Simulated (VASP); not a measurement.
# Nd4O (Cmmm) in VASP: a series of runs, part 2 of 3

VASP 6.6.1. The steps go on from the part before.

**3. Single point, PBE**

This run uses another cell than the first one, of 22.24 Å³/atom.

The input, INCAR:

```
SYSTEM = Nd4O
  ALGO = Normal
  EDIFF = 1E-6
  ENCUT = 600
  GGA = PE
  GGA_COMPAT = .False.
  ISIF = 2
  ISMEAR = 0
  LASPH = .True.
  LCHARG = .True.
  LELF = .True.
  LMAXMIX = 6
  LREAL = .False.
  LVHAR = .True.
  LWAVE = .False.
  NBANDS = 33
  NELM = 200
  PREC = Accurate
  SIGMA = 0.1
```

The input, KPOINTS:

```
k-points
0
Gamma
  4 4 6
  0 0 0
```

The input, POSCAR:

```
Nd4O
1.0
    3.8919738200     -4.0868426400      0.0000000000
    3.8919738200      4.0868426400      0.0000000000
    0.0000000000      0.0000000000      3.4948736900
Nd O
4 1
Direct
    0.8105999900      0.1894000100      0.5000000000
    0.1894000100      0.8105999900      0.5000000000
    0.2852000000      0.2852000000      0.0000000000
    0.7148000000      0.7148000000      0.0000000000
    0.0000000000      0.0000000000      0.0000000000
```

Potentials or basis: VASP PAW PBE potentials, release 64 (Nd_3, O), 4f in core.

Launch:

```console
$ cat potpaw_PBE.64/Nd_3/POTCAR potpaw_PBE.64/O/POTCAR > POTCAR
$ mpirun -np 1 vasp_std > vasp.out
```

OUTCAR:

```text
SYSTEM = Nd4O
   EDIFF = 1E-6
   ENCUT = 600
   GGA = PE
   ISIF = 2
   ISMEAR = 0
   LASPH = .True.
   LREAL = .False.
   NELM = 200
   PREC = Accurate

 ion  position               nearest neighbor table
   1  0.811  0.189  0.500-   5 2.33   5 2.33   2 3.10   3 3.22   3 3.22   4 3.22   4 3.22   4 3.51
                             4 3.51   3 3.51   3 3.51
   2  0.189  0.811  0.500-   5 2.33   5 2.33   1 3.10   3 3.22   3 3.22   4 3.22   4 3.22   4 3.51
                             4 3.51   3 3.51   3 3.51
   3  0.285  0.285  0.000-   5 2.22   2 3.22   1 3.22   1 3.22   2 3.22   4 3.34   2 3.51   2 3.51
                             1 3.51   1 3.51
   4  0.715  0.715  0.000-   5 2.22   2 3.22   1 3.22   1 3.22   2 3.22   3 3.34   1 3.51   1 3.51
                             2 3.51   2 3.51
   5  0.000  0.000  0.000-   3 2.22   4 2.22   1 2.33   2 2.33   1 2.33   2 2.33

  LATTYP: Found a base centered orthorhombic cell.
 ALAT       =     7.7839476400
 B/A-ratio  =     1.0500694067
 C/A-ratio  =     0.4489847378

  Lattice vectors:

 A1 = (   3.8919738200,  -4.0868426400,   0.0000000000)
 A2 = (   3.8919738200,   4.0868426400,   0.0000000000)
 A3 = (   0.0000000000,   0.0000000000,   3.4948736900)

Analysis of symmetry for initial positions (statically):
=====================================================================
 Subroutine PRICEL returns:
 Original cell was already a primitive cell.

 Routine SETGRP: Setting up the symmetry group for a
 base centered orthorhombic supercell.

 Subroutine GETGRP returns: Found  8 space group operations
 (whereof  8 operations were pure point group operations)
 out of a pool of  8 trial point group operations.

The static configuration has the point symmetry D_2h.

Analysis of symmetry for dynamics (positions and initial velocities):
=====================================================================
 Subroutine PRICEL returns:
 Original cell was already a primitive cell.

 Routine SETGRP: Setting up the symmetry group for a
 base centered orthorhombic supercell.

[... 133 lines left out ...]
  Thomas-Fermi vector in A             =   2.388085
   LORBIT       =      0    0 simple, 1 ext, 2 COOP (PROOUT), +10 PAW based schemes
   GGA     = PE    functional components
   LHFCALC =     F    Hartree Fock is set to
   AEXX    =    0.0000 exact exchange contribution
   IVDW    =     0    specifies the selected vdW correction
   LEPSILON=     F    determine dielectric tensor
   LRPA    =     F    only Hartree local field effects (RPA)
 non-spin polarized calculation
 Gauss-broadening in eV      SIGMA  =   0.10
  energy-cutoff  :      600.00
  volume of cell :      111.18
 maximum number of plane-waves:      3748
 NGX is ok and might be reduce to    48
   NGX = 23   NGY = 23   NGZ = 13

 number of electron      50.0000002 magnetization

 Free energy of the ion-electron system (eV)
  ---------------------------------------------------
  ext. energy  EPLUGINS =         0.00000000
  ---------------------------------------------------
  free energy    TOTEN  =       -26.69062513 eV

  energy without entropy =      -26.66269998  energy(sigma->0) =      -26.67666255

 E-fermi :   5.2943     XC(G=0): -10.9816

 val. band max:        5.2632285118   @ k =   0.0000   0.0000   0.5000
 cond. band min:       5.2945834959   @ k =   0.0000   0.0000   0.5000
 fundamental gap:      0.0313549842
 Fermi energy:         5.2943277512

 k-point     1 :       0.0000    0.0000    0.0000
  band No.  band energies     occupation
      1     -32.5232      2.00000
      2     -32.1015      2.00000
      3     -32.0935      2.00000
      4     -31.9391      2.00000
      5     -17.4127      2.00000
      6     -14.3637      2.00000
[... 853 lines left out ...]
     32       8.5055      0.00000
     33       9.3099      0.00000

 [... further k-points ...]

------------------------ aborting loop because EDIFF is reached ----------------------------------------

  FORCE on cell =-STRESS in cart. coord.  units (eV):
  Direction    XX          YY          ZZ          XY          YZ          ZX
  --------------------------------------------------------------------------------------
  -------------------------------------------------------------------------------------
  Total       16.4719164     15.1114487     15.2971579      0.0000000      0.0000000      0.0000000
  in kB      237.3752346    217.7696620    220.4459003      0.0000000      0.0000000      0.0000000
  external PRESSURE =     225.1969323 kB  Pullay stress =       0.0000000 kB

 VOLUME and BASIS-vectors are now :
 -----------------------------------------------------------------------------
  energy-cutoff  :      600.00
  volume of cell :      111.18
      direct lattice vectors                 reciprocal lattice vectors
     3.891973820 -4.086842640  0.000000000     0.128469518 -0.122343835  0.000000000
     3.891973820  4.086842640  0.000000000     0.128469518  0.122343835  0.000000000
     0.000000000  0.000000000  3.494873690     0.000000000  0.000000000  0.286133374

 POSITION                                       TOTAL-FORCE (eV/Angst)
 -----------------------------------------------------------------------------------
      3.89197     -2.53875      1.74744         0.000000      2.423667      0.000000
      3.89197      2.53875      1.74744         0.000000     -2.423667     -0.000000
      2.21998      0.00000      0.00000         2.632623     -0.000000      0.000000
      5.56397      0.00000      0.00000        -2.632623     -0.000000      0.000000
      0.00000      0.00000      0.00000         0.000000     -0.000000      0.000000
 -----------------------------------------------------------------------------------
    total drift:                               -0.000000     -0.000000      0.000000

  FREE ENERGIE OF THE ION-ELECTRON SYSTEM (eV)
  ---------------------------------------------------
  free  energy   TOTEN  =       -26.6906251322 eV

  energy  without entropy=      -26.6626999755  energy(sigma->0) =      -26.67666255
```

Run time: 96 s. Hardware: 1 thread of Intel Xeon Platinum 8375C at 2.90GHz (Ice Lake), shared host; peak memory 0.31 GiB.

Results:

| Quantity | Value |
| --- | --- |
| Free energy | -26.6906 eV |
| Pressure | 22.5 GPa |
| Largest force | 2.633 eV/Å |
| Band gap on the k mesh | zero (bands 25 and 26 overlap by 0.70 eV) |

Forces on the atoms (eV/Å):
```
Nd   0.000  2.424  0.000
Nd   0.000 -2.424  0.000
Nd   2.633  0.000  0.000
Nd  -2.633  0.000  0.000
O    0.000  0.000  0.000
```

Levels at points of the mesh, in eV from the Fermi level:
| k point | band 21 | band 22 | band 23 | band 24 | band 25 | band 26 | band 27 | band 28 | band 29 | band 30 |
| --- | --- | --- | --- | --- | --- | --- | --- | --- | --- | --- |
| (0.00, 0.00, 0.00) | -3.48 | -2.29 | -1.94 | -0.21 | 0.00 | 1.05 | 1.18 | 1.92 | 2.40 | 2.49 |
| (0.50, 0.00, 0.00) | -2.10 | -1.92 | -1.21 | -0.95 | -0.45 | 0.89 | 1.17 | 1.52 | 1.60 | 1.89 |
| (0.50, 0.50, 0.00) | -1.66 | -1.09 | -0.71 | -0.70 | -0.51 | 0.13 | 0.47 | 1.98 | 2.38 | 2.39 |
| (0.00, 0.00, 0.50) | -1.07 | -0.91 | -0.46 | -0.25 | -0.03 | 0.00 | 0.11 | 0.37 | 1.56 | 2.12 |
| (0.50, 0.00, 0.50) | -2.08 | -1.44 | -0.82 | -0.64 | -0.58 | 0.15 | 1.30 | 1.47 | 1.48 | 2.13 |
| (0.50, 0.50, 0.50) | -2.21 | -1.89 | -1.15 | -0.94 | -0.70 | -0.28 | 0.28 | 0.69 | 2.84 | 3.18 |

Caveat: the cell stands under pressure; spin-orbit coupling is left out, which moves the levels of the heavy elements; the 4f electrons are frozen in the core, so they carry no moment and show no levels; the run has no spin polarisation; forces of over 1 eV/Å act on the atoms, so gaps and moduli don't describe the material at rest. With open d or f shells a metallic result of PBE can be an artefact of self-interaction; +U or a hybrid may open a gap.

**4. Relaxation of cell and atoms, PBE**

This run uses another cell than the first one, of 22.24 Å³/atom.

The input, INCAR:

```
PREC = Accurate
ENCUT = 600
EDIFF = 1E-7
ISMEAR = 0
SIGMA = 0.1
LREAL = False
LASPH = True
NELM = 200
ALGO = Normal
ISIF = 3
LWAVE = False
LCHARG = False
GGA = PE
IBRION = 2
NSW = 90
EDIFFG = -0.04
GGA_COMPAT = False
NELMIN = 4
LMAXMIX = 6
```

The input, KPOINTS:

```
Automatic mesh
0
Gamma
  4 4 6
```

POSCAR is that of step 3.

Potentials or basis: VASP PAW PBE potentials, release 64 (Nd_3, O), 4f in core.

Launch:

```console
$ cat potpaw_PBE.64/Nd_3/POTCAR potpaw_PBE.64/O/POTCAR > POTCAR
$ mpirun -np 1 vasp_std > vasp.out
```

OUTCAR:

```text
PREC = Accurate
   ENCUT = 600
   EDIFF = 1E-7
   ISMEAR = 0
   LREAL = False
   LASPH = True
   NELM = 200
   ISIF = 3
   GGA = PE
   IBRION = 2
   NSW = 90
   EDIFFG = -0.04
   NELMIN = 4

 ion  position               nearest neighbor table
   1  0.811  0.189  0.500-   5 2.33   5 2.33   2 3.10   3 3.22   3 3.22   4 3.22   4 3.22   4 3.51
                             4 3.51   3 3.51   3 3.51
   2  0.189  0.811  0.500-   5 2.33   5 2.33   1 3.10   3 3.22   3 3.22   4 3.22   4 3.22   4 3.51
                             4 3.51   3 3.51   3 3.51
   3  0.285  0.285  0.000-   5 2.22   2 3.22   1 3.22   1 3.22   2 3.22   4 3.34   2 3.51   2 3.51
                             1 3.51   1 3.51
   4  0.715  0.715  0.000-   5 2.22   2 3.22   1 3.22   1 3.22   2 3.22   3 3.34   1 3.51   1 3.51
                             2 3.51   2 3.51
   5  0.000  0.000  0.000-   3 2.22   4 2.22   1 2.33   2 2.33   1 2.33   2 2.33

[... 1904 lines left out ...]
  FREE ENERGIE OF THE ION-ELECTRON SYSTEM (eV)
  ---------------------------------------------------
  free  energy   TOTEN  =       -28.6378196123 eV

  energy  without entropy=      -28.5992694904  energy(sigma->0) =      -28.61854455

[... ionic steps 4 to 34 ...]

--------------------------------------- Ionic step       35  -------------------------------------------

 number of electron      50.0000001 magnetization

------------------------ aborting loop because EDIFF is reached ----------------------------------------
[... 73 lines left out ...]
--------------------------------------- Ionic step       37  -------------------------------------------

 number of electron      49.9999998 magnetization

 Free energy of the ion-electron system (eV)
  ---------------------------------------------------
  ext. energy  EPLUGINS =         0.00000000
  ---------------------------------------------------
  free energy    TOTEN  =       -28.86720166 eV

  energy without entropy =      -28.83859955  energy(sigma->0) =      -28.85290060

 E-fermi :   3.5773     XC(G=0):  -9.8478

 val. band max:        3.5726022984   @ k =   0.2500   0.2500   0.5000
 cond. band min:       3.6021332274   @ k =   0.5000   0.0000   0.0000
 fundamental gap:      0.0295309290
 Fermi energy:         3.5772827140
[... 824 lines left out ...]
  FREE ENERGIE OF THE ION-ELECTRON SYSTEM (eV)
  ---------------------------------------------------
  free  energy   TOTEN  =       -28.8672016592 eV

  energy  without entropy=      -28.8385995499  energy(sigma->0) =      -28.85290060

 reached required accuracy - stopping structural energy minimisation
```

OSZICAR:

```text
N       E                     dE             d eps       ncg     rms          rms(c)
DAV:   1     0.486054329853E+03    0.48605E+03   -0.26723E+04  1680   0.180E+03
DAV:   2     0.102087077960E+02   -0.47585E+03   -0.46458E+03  1860   0.432E+02
[... 454 lines left out ...]
DAV:   4    -0.288671527475E+02   -0.55736E-04   -0.74353E-04  2384   0.103E-01    0.446E-02
DAV:   5    -0.288671716177E+02   -0.18870E-04   -0.26221E-05  2362   0.275E-02    0.320E-02
DAV:   6    -0.288672023678E+02   -0.30750E-04   -0.40389E-05  2078   0.455E-02    0.497E-03
DAV:   7    -0.288672012717E+02    0.10961E-05   -0.35730E-06  2302   0.896E-03    0.134E-03
DAV:   8    -0.288672017278E+02   -0.45611E-06   -0.30966E-07  1584   0.351E-03    0.895E-04
DAV:   9    -0.288672016592E+02    0.68574E-07   -0.32354E-08   978   0.149E-03
  37 F= -.28867202E+02 E0= -.28852901E+02  d E =-.201213E-02
```

CONTCAR:

```text
Nd4O
   1.00000000000000
     5.1445373005044166   -3.7547021967315661    0.0000000000000000
     5.1445373005044166    3.7547021967315661    0.0000000000000000
     0.0000000000000000    0.0000000000000000    3.7151030530796452
  Nd              O
     4     1
Direct
     0.7724471577267911    0.2275528422732090    0.5000000000000000
     0.2275528422732090    0.7724471577267911    0.5000000000000000
     0.2413888976995475    0.2413888976995475    0.0000000000000000
     0.7586111023004524    0.7586111023004524    0.0000000000000000
     0.0000000000000000    1.0000000000000000    0.0000000000000000

  0.00000000E+00  0.00000000E+00  0.00000000E+00
  0.00000000E+00  0.00000000E+00  0.00000000E+00
  0.00000000E+00  0.00000000E+00  0.00000000E+00
  0.00000000E+00  0.00000000E+00  0.00000000E+00
  0.00000000E+00  0.00000000E+00  0.00000000E+00
```

Run time: 44 min. Hardware: 1 thread of Intel Xeon Platinum 8375C at 2.90GHz (Ice Lake), shared host; peak memory 0.31 GiB.

What came out:

```yaml
Free_energy: -28.8672 eV
Relaxed_volume: 28.70 Å³/atom
Relaxed_cell: a = 6.369 Å, b = 6.369 Å, c = 3.715 Å, α = 90.00°, β = 90.00°, γ = 72.25°
Space_group_after_relaxing_to_0.1_Å: Cmmm (No. 65)
Energy_gained_by_relaxing: 435.3 meV/atom
Ionic_steps: 37
Pressure_after_relaxing: 0.0 GPa
Largest_force_after_relaxing: 0.039 eV/Å
Band_gap_on_the_k_mesh: zero (bands 25 and 26 overlap by 0.64 eV)
```

Forces in eV/Å, atoms in the order of the input:
```
Nd   0.000  0.039  0.000
Nd   0.000 -0.039  0.000
Nd   0.002  0.000  0.000
Nd  -0.002  0.000  0.000
O    0.000  0.000  0.000
```

Step by step:
```tsv
step	energy change (eV)	largest force (eV/Å)	pressure (GPa)	volume (Å³)
1	0.0000	2.6328	22.52	111.18
2	-1.1134	0.9116	-6.83	169.43
3	-1.9472	0.3506	0.30	140.85
4	-1.9473	0.3254	0.56	140.21
5	-1.9703	0.2487	0.19	141.80
6	-1.9863	0.1335	-0.39	144.68
7	-1.9896	0.0249	0.28	143.36
8	-1.9897	0.0340	0.16	143.58
9	-1.9914	0.0158	0.11	143.93
10	-1.9925	0.0520	0.05	144.46
11	-1.9934	0.0631	-0.06	144.83
12	-1.9950	0.0962	-0.38	145.94
13	-1.9951	0.1108	-0.52	146.45
14	-1.9953	0.1111	-0.53	146.47
15	-1.9956	0.1122	-0.54	146.52
16	-1.9964	0.1142	-0.55	146.63
17	-1.9979	0.1182	-0.59	146.85
18	-2.0012	0.1248	-0.68	147.29
19	-2.0089	0.1288	-0.88	148.13
20	-2.0240	0.0808	-1.27	149.71
21	-2.0262	0.2595	-1.82	152.42
22	-2.0295	0.1460	-1.51	150.94
23	-2.0310	0.1568	-1.51	150.97
24	-2.0349	0.1914	-1.50	151.04
25	-2.0416	0.2695	-1.46	151.15
26	-2.0504	0.4666	-1.31	151.19
27	-2.0603	0.4787	-1.13	150.53
28	-2.0853	0.5164	-0.55	148.57
29	-2.1119	0.5963	0.74	144.65
30	-2.1132	0.6235	1.20	143.35
31	-2.1332	0.5113	1.05	143.09
32	-2.1660	0.1874	0.71	142.22
33	-2.1677	0.0857	0.63	141.93
34	-2.1732	0.0499	0.16	143.06
35	-2.1746	0.0205	-0.24	144.05
36	-2.1758	0.0284	-0.16	143.83
37	-2.1766	0.0395	-0.04	143.52
```

Final structure:
```cif
data_structure
_symmetry_space_group_name_H-M 'P 1'
_symmetry_Int_Tables_number 1
_cell_length_a 6.3690
_cell_length_b 6.3690
_cell_length_c 3.7151
_cell_angle_alpha 90.000
_cell_angle_beta 90.000
_cell_angle_gamma 72.247
_cell_volume 143.52
loop_
_atom_site_label
_atom_site_type_symbol
_atom_site_fract_x
_atom_site_fract_y
_atom_site_fract_z
_atom_site_occupancy
Nd1 Nd 0.77245 0.22755 0.50000 1
Nd2 Nd 0.22755 0.77245 0.50000 1
Nd3 Nd 0.24139 0.24139 0.00000 1
Nd4 Nd 0.75861 0.75861 0.00000 1
O1 O 0.00000 0.00000 0.00000 1
```

Caveat: the volume moved by over 15 % at a fixed basis, so the end points are rough; spin-orbit coupling is left out, which moves the levels of the heavy elements; the 4f electrons are frozen in the core, so they carry no moment and show no levels; the run has no spin polarisation.

[end of part 2 of 3]

The gap in the log of VASP goes by the Fermi energy; the results here count the filled bands.